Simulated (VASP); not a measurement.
# LaRhI6 (R-3m) in VASP: single point with PBEsol

Aim: the single point of LaRhI6 with PBEsol.

Everything below comes from runs of VASP 6.6.1. Logs are shortened: lines on timing, memory, paths and dates and some standing lists are left out, and cuts for length are marked.

### Step 1. The cell of the first run

The structure is trigonal, space group R-3m (No. 166). The conventional cell has a = 13.162 Å, b = 13.162 Å, c = 7.229 Å, α = 90.00°, β = 90.00°, γ = 120.00°. La (site symmetry -3m) has 6 I at 3.12 Å and 2 Rh at 3.61 Å within 4.1 Å. Within 3.7 Å of Rh (site symmetry -3m) lie 6 I at 2.68 Å and 2 La at 3.61 Å. I (site symmetry m) has 1 Rh at 2.68 Å and 1 La at 3.12 Å and 3 I at 3.63 to 3.68 Å within 3.7 Å.

### Step 2. Single point, PBEsol

INCAR

```
SYSTEM = LaRhI6
PREC     = Accurate       ! precision mode
ENCUT    = 520            ! plane-wave cutoff, eV
EDIFF    = 1E-6           ! SCF threshold, eV
ISMEAR   = -1             ! smearing method
SIGMA    = 0.03           ! smearing width, eV
LREAL    = .FALSE.        ! projectors in reciprocal space
LASPH    = .TRUE.         ! aspherical terms in the spheres
NELM     = 100            ! most SCF steps
ALGO     = Normal         ! electronic algorithm
ISIF     = 2              ! what is computed and relaxed
LWAVE    = .FALSE.        ! write WAVECAR
LCHARG   = .TRUE.         ! write CHGCAR
GGA      = PS             ! functional
LELF     = .TRUE.         ! ELF
LVHAR    = .TRUE.       
NBANDS   = 44             ! bands
```

KPOINTS

```
regular mesh
0
G
  4 4 4
  0 0 0
```

POSCAR

```
LaRhI6
1.0
    6.5807820973      3.7994163142      2.4097213025
   -6.5807820973      3.7994163142      2.4097213025
    0.0000000000     -7.5988326319      2.4097212970
La Rh I
1 1 6
Direct
    0.5000000000      0.5000000000      0.5000000000
    0.0000000000      0.0000000000      0.0000000000
    1.0035020056      0.3001575412      0.3001575412
    0.3001575412      1.0035020056      0.3001575412
    0.3001575412      0.3001575412      1.0035020056
   -0.0035020056      0.6998424588      0.6998424588
    0.6998424588     -0.0035020056      0.6998424588
    0.6998424588      0.6998424588     -0.0035020056
```

Potentials or basis: VASP PAW PBE potentials, release 64 (La, Rh_pv, I).

The run is started by

```sh
> cat potpaw_PBE.64/La/POTCAR potpaw_PBE.64/Rh_pv/POTCAR potpaw_PBE.64/I/POTCAR > POTCAR
> mpirun -np 1 vasp_std > vasp.out
```

OUTCAR:

```text
SYSTEM = LaRhI6
   PREC = Accurate
   ENCUT = 520
   EDIFF = 1E-6
   ISMEAR = -1
   LREAL = .FALSE.
   LASPH = .TRUE.
   NELM = 100
   ISIF = 2
   GGA = PS

 ion  position               nearest neighbor table
   1  0.500  0.500  0.500-   3 3.12   4 3.12   6 3.12   7 3.12   5 3.12   8 3.12
   2  0.000  0.000  0.000-   3 2.68   4 2.68   6 2.68   7 2.68   5 2.68   8 2.68
   3  0.004  0.300  0.300-   2 2.68   1 3.12
   4  0.300  0.004  0.300-   2 2.68   1 3.12
   5  0.300  0.300  0.004-   2 2.68   1 3.12
   6  0.996  0.700  0.700-   2 2.68   1 3.12
   7  0.700  0.996  0.700-   2 2.68   1 3.12
   8  0.700  0.700  0.996-   2 2.68   1 3.12

  LATTYP: Found a trigonal (rhomboedric) cell.
 ALAT       =     7.9717635500
 COS(alpha) =    -0.3629383124

  Lattice vectors:

 A1 = (   6.5807820973,   3.7994163142,   2.4097213025)
 A2 = (  -6.5807820973,   3.7994163142,   2.4097213025)
 A3 = (   0.0000000000,  -7.5988326319,   2.4097212970)

Analysis of symmetry for initial positions (statically):
=====================================================================
 Subroutine PRICEL returns:
 Original cell was already a primitive cell.

 Routine SETGRP: Setting up the symmetry group for a
 trigonal (rhombohedral) supercell.

 Subroutine GETGRP returns: Found 12 space group operations
 (whereof 12 operations were pure point group operations)
 out of a pool of 12 trial point group operations.

The static configuration has the point symmetry D_3d.

Analysis of symmetry for dynamics (positions and initial velocities):
=====================================================================
 Subroutine PRICEL returns:
 Original cell was already a primitive cell.

 Routine SETGRP: Setting up the symmetry group for a
 trigonal (rhombohedral) supercell.

 Subroutine GETGRP returns: Found 12 space group operations
 (whereof 12 operations were pure point group operations)
 out of a pool of 12 trial point group operations.

The dynamic configuration has the point symmetry D_3d.

 Subroutine INISYM returns: Found 12 space group operations
 (whereof 12 operations are pure point group operations),
 and found     1 'primitive' translations

----------------------------------------------------------------------------------------

                                     Primitive cell

  volume of cell :     361.5035

  direct lattice vectors                    reciprocal lattice vectors
     6.580782097  3.799416314  2.409721302     0.075978811  0.043866387  0.138328583
    -6.580782097  3.799416314  2.409721302    -0.075978811  0.043866387  0.138328583
     0.000000000 -7.598832632  2.409721297     0.000000000 -0.087732774  0.138328583

  length of vectors
     7.971763550  7.971763550  7.971763550     0.163804263  0.163804263  0.163804263

  position of ions in fractional coordinates (direct lattice)
     0.500000000  0.500000000  0.500000000
     0.000000000  0.000000000  0.000000000
     0.003502006  0.300157541  0.300157541
     0.300157541  0.003502006  0.300157541
     0.300157541  0.300157541  0.003502006
     0.996497994  0.699842459  0.699842459
     0.699842459  0.996497994  0.699842459
     0.699842459  0.699842459  0.996497994

  ion indices of the primitive-cell ions
   primitive index   ion index
                 1           1
                 2           2
                 3           3
                 4           4
                 5           5
                 6           6
                 7           7
                 8           8

----------------------------------------------------------------------------------------

 KPOINTS: regular mesh

Automatic generation of k-mesh.
 Grid dimensions read from file:
 generate k-points for:    4    4    4

 Generating k-lattice:

  Cartesian coordinates                     Fractional coordinates (reciprocal lattice)
     0.018994703  0.010966597  0.034582146     0.250000000  0.000000000  0.000000000
    -0.018994703  0.010966597  0.034582146     0.000000000  0.250000000  0.000000000
     0.000000000 -0.021933194  0.034582146     0.000000000  0.000000000  0.250000000

  Length of vectors
     0.040951066  0.040951066  0.040951066

  Shift w.r.t. Gamma in fractional coordinates (k-lattice)
     0.000000000  0.000000000  0.000000000

 Subroutine IBZKPT returns following result:
 ===========================================

 Found     13 irreducible k-points:

 Following reciprocal coordinates:
            Coordinates               Weight
  0.000000  0.000000  0.000000      1.000000
  0.250000 -0.000000  0.000000      6.000000
  0.500000 -0.000000  0.000000      3.000000
  0.250000  0.250000  0.000000      6.000000
  0.500000  0.250000  0.000000     12.000000
 -0.250000  0.250000  0.000000      6.000000
  0.500000  0.500000  0.000000      3.000000
  0.250000  0.250000  0.250000      2.000000
  0.500000  0.250000  0.250000      6.000000
 -0.250000  0.250000  0.250000      6.000000
  0.500000  0.500000  0.250000      6.000000
 -0.250000  0.500000  0.250000      6.000000
  0.500000  0.500000  0.500000      1.000000
   k-points           NKPTS =     13   k-points in BZ     NKDIM =     13   number of bands    NBANDS=     44
   number of dos      NEDOS =    301   number of ions     NIONS =      8
   total plane-waves  NPLWV = 216000
   dimension x,y,z NGX =    60 NGY =   60 NGZ =   60
   dimension x,y,z NGXF=   120 NGYF=  120 NGZF=  120
   ions per type =               1   1   6
   NGX,Y,Z   is equivalent  to a cutoff of  12.51, 12.51, 12.51 a.u.
   NGXF,Y,Z  is equivalent  to a cutoff of  25.03, 25.03, 25.03 a.u.
 SYSTEM =  LaRhI6
   PREC   = accura    normal or accurate (medium, high low for compatibility)
   ISTART =      0    job   : 0-new  1-cont  2-samecut
   ICHARG =      2    charge: 1-file 2-atom 10-const
   ISPIN  =      1    spin polarized calculation?
   LNONCOLLINEAR =      F non collinear calculations
   LSORBIT =      F    spin-orbit coupling
   LASPH  =      T    aspherical Exc in radial PAW
   ENCUT  =  520.0 eV  38.22 Ry    6.18 a.u.  14.82 14.82 14.82*2*pi/ulx,y,z
   NELM   =    100;   NELMIN=  2; NELMDL= -5     # of ELM steps
   EDIFF  = 0.1E-05   stopping-criterion for ELM
   LREAL  =      F    real-space projection
   EDIFFG = 0.1E-04   stopping-criterion for IOM
   NSW    =      0    number of steps for IOM
   IBRION =     -1    ionic relax: 0-MD 1-quasi-New 2-CG
   NFREE  =      0    steps in history (QN), initial steepest desc. (CG)
   ISIF   =      2    stress and relaxation
   ISYM   =      2    0-nonsym 1-usesym 2-fastsym
   POTIM  = 0.5000    time-step for ionic-motion
   TEBEG  =    0.0;   TEEND  =   0.0 temperature during run
   PSTRESS=    0.0 pullay stress
   NELECT =      68.0000    total number of electrons
   NUPDOWN=      -1.0000    fix difference up-down
   EMIN   =  10.00;   EMAX   =-10.00  energy-range for DOS
   EFERMI =   0.00;   METHOD = LEGACY
   ISMEAR =    -1;   SIGMA  =   0.03  broadening in eV -4-tet -1-fermi 0-gaus
   EFERMI_NEDOS =   21; number of points for ismear=-14 and -15
   IALGO  =     38    algorithm
   IMIX   =      4    mixing-type and parameters
     AMIX     =   0.40;   BMIX     =  1.00
     AMIX_MAG =   1.60;   BMIX_MAG =  1.00
  volume/ion in A,a.u.               =      45.19       304.94
  Fermi-wavevector in a.u.,A,eV,Ry     =   0.938009  1.772580 11.971233  0.879861
  Thomas-Fermi vector in A             =   2.065178
   LORBIT       =      0    0 simple, 1 ext, 2 COOP (PROOUT), +10 PAW based schemes
   GGA     = PS    functional components
   LHFCALC =     F    Hartree Fock is set to
   AEXX    =    0.0000 exact exchange contribution
   IVDW    =     0    specifies the selected vdW correction
   LEPSILON=     F    determine dielectric tensor
   LRPA    =     F    only Hartree local field effects (RPA)
 non-spin polarized calculation
  energy-cutoff  :      520.00
  volume of cell :      361.50
 maximum number of plane-waves:      9753
   NGX = 29   NGY = 29   NGZ = 29

 number of electron      67.9999999 magnetization

 Free energy of the ion-electron system (eV)
  ---------------------------------------------------
  ext. energy  EPLUGINS =         0.00000000
  ---------------------------------------------------
  free energy    TOTEN  =       -30.50585860 eV

  energy without entropy =      -30.50585858  energy(sigma->0) =      -30.50585859

 E-fermi :   2.1735     XC(G=0):  -7.6070

 val. band max:        1.7376447430   @ k =   0.0000   0.0000   0.0000
 cond. band min:       2.6474328399   @ k =   0.0000   0.0000   0.0000
 fundamental gap:      0.9097880969
 Fermi energy:         2.1734867851

 k-point     1 :       0.0000    0.0000    0.0000
  band No.  band energies     occupation
      1     -43.9709      2.00000
      2     -43.9709      2.00000
      3     -43.9594      2.00000
      4     -30.1185      2.00000
      5     -14.1090      2.00000
      6     -13.9600      2.00000
[... 36 lines left out ...]
     43       4.8865      0.00000
     44       5.1428      0.00000

 k-point     2 :       0.2500   -0.0000    0.0000
  band No.  band energies     occupation
      1     -43.9709      2.00000
      2     -43.9709      2.00000
      3     -43.9595      2.00000
      4     -30.1184      2.00000
      5     -14.1228      2.00000
      6     -13.9609      2.00000
[... 36 lines left out ...]
     43       4.8817      0.00000
     44       5.1314      0.00000

 k-point     3 :       0.5000   -0.0000    0.0000
  band No.  band energies     occupation
      1     -43.9709      2.00000
      2     -43.9709      2.00000
      3     -43.9595      2.00000
      4     -30.1183      2.00000
      5     -14.1363      2.00000
      6     -13.9618      2.00000
[... 36 lines left out ...]
     43       4.9575      0.00000
     44       5.0568      0.00000

 k-point     4 :       0.2500    0.2500    0.0000
  band No.  band energies     occupation
      1     -43.9709      2.00000
      2     -43.9709      2.00000
      3     -43.9595      2.00000
      4     -30.1183      2.00000
      5     -14.1363      2.00000
      6     -13.9611      2.00000
[... 365 lines left out ...]
     43       4.9469      0.00000
     44       5.0901      0.00000

 k-point    12 :      -0.2500    0.5000    0.2500
  band No.  band energies     occupation
      1     -43.9709      2.00000
      2     -43.9709      2.00000
      3     -43.9595      2.00000
      4     -30.1183      2.00000
      5     -14.1375      2.00000
      6     -13.9625      2.00000
[... 36 lines left out ...]
     43       4.9517      0.00000
     44       5.0181      0.00000

 k-point    13 :       0.5000    0.5000    0.5000
  band No.  band energies     occupation
      1     -43.9709      2.00000
      2     -43.9709      2.00000
      3     -43.9594      2.00000
      4     -30.1183      2.00000
      5     -14.1386      2.00000
      6     -13.9632      2.00000
[... 36 lines left out ...]
     43       4.9683      0.00000
     44       5.0062      0.00000

------------------------ aborting loop because EDIFF is reached ----------------------------------------

  FORCE on cell =-STRESS in cart. coord.  units (eV):
  Direction    XX          YY          ZZ          XY          YZ          ZX
  --------------------------------------------------------------------------------------
  -------------------------------------------------------------------------------------
  Total        0.0009859      0.0009859     -0.0872953      0.0000000      0.0000000      0.0000000
  in kB        0.0043697      0.0043697     -0.3868913      0.0000000      0.0000000      0.0000000
  external PRESSURE =      -0.1260507 kB  Pullay stress =       0.0000000 kB

 VOLUME and BASIS-vectors are now :
 -----------------------------------------------------------------------------
  energy-cutoff  :      520.00
  volume of cell :      361.50
      direct lattice vectors                 reciprocal lattice vectors
     6.580782097  3.799416314  2.409721302     0.075978811  0.043866387  0.138328583
    -6.580782097  3.799416314  2.409721302    -0.075978811  0.043866387  0.138328583
     0.000000000 -7.598832632  2.409721297     0.000000000 -0.087732774  0.138328583

 POSITION                                       TOTAL-FORCE (eV/Angst)
 -----------------------------------------------------------------------------------
      0.00000     -0.00000      3.61458         0.000000      0.000000     -0.000000
      0.00000      0.00000      0.00000         0.000000      0.000000     -0.000000
     -1.95223     -1.12712      1.45503         0.002647      0.001528     -0.004610
      1.95223     -1.12712      1.45503        -0.002647      0.001528     -0.004610
      0.00000      2.25424      1.45503         0.000000     -0.003056     -0.004610
      1.95223      1.12712      5.77413        -0.002647     -0.001528      0.004610
     -1.95223      1.12712      5.77413         0.002647     -0.001528      0.004610
      0.00000     -2.25424      5.77413         0.000000      0.003056      0.004610
 -----------------------------------------------------------------------------------
    total drift:                               -0.000000     -0.000000     -0.000000

  FREE ENERGIE OF THE ION-ELECTRON SYSTEM (eV)
  ---------------------------------------------------
  free  energy   TOTEN  =       -30.5058586018 eV

  energy  without entropy=      -30.5058585793  energy(sigma->0) =      -30.50585859
```

It took 14 min on 1 thread of Intel Xeon 8259CL, shared host; peak memory 0.62 GiB.

Results:

| Quantity | Value |
| --- | --- |
| Free energy | -30.5059 eV |
| Pressure | 0.0 GPa |
| Largest force | 0.006 eV/Å |
| Band gap on the k mesh | 0.91 eV |

Forces in eV/Å, atoms in the order of the input:
```
La   0.000  0.000  0.000
Rh   0.000  0.000  0.000
I    0.003  0.002 -0.005
I   -0.003  0.002 -0.005
I    0.000 -0.003 -0.005
I   -0.003 -0.002  0.005
I    0.003 -0.002  0.005
I    0.000  0.003  0.005
```

Caveat: the PAW data sets were made with another functional, which shifts forces and pressure a little; spin-orbit coupling is left out, which moves the levels of the heavy elements.
